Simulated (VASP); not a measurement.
A run of VASP 6.6.1:

The input INCAR:

```
ALGO = Fast ; EDIFF = 1E-6
ENCUT = 520 ; GGA = PS
ISIF = 2 ; ISMEAR = 0
LASPH = T ; LCHARG = F
LREAL = F ; LWAVE = F
NBANDS = 16 ; NELM = 80
PREC = Accurate ; SIGMA = 0.1
```

File KPOINTS:

```
k-points
0
Gamma
  10 10 6
```

POSCAR

```
K
1.0
    2.4631094912     -4.0530077294      0.0000000000
    2.1163102278      3.8441231152      0.0000000000
    0.0000000000      0.0000000000      8.1817647638
K
2
Direct
    0.8757169711      0.1844948273      0.2500000000
    0.1242830289      0.8155051727      0.7500000000
```

Potentials or basis: VASP PAW PBE potentials, release 64 (K_sv).

Launch:

```sh
$ cat potpaw_PBE.64/K_sv/POTCAR > POTCAR
$ mpirun -np 1 vasp_std > vasp.out
```

Hardware: 1 thread of Intel Xeon 8259CL (shared host).

Problem. Estimate the wall time of this run.

Solution. Wall time 7.8 min on 1 thread of Intel Xeon 8259CL, with other jobs on the host, peak memory 0.54 GiB. Counts: scf iterations 12, k points 208.
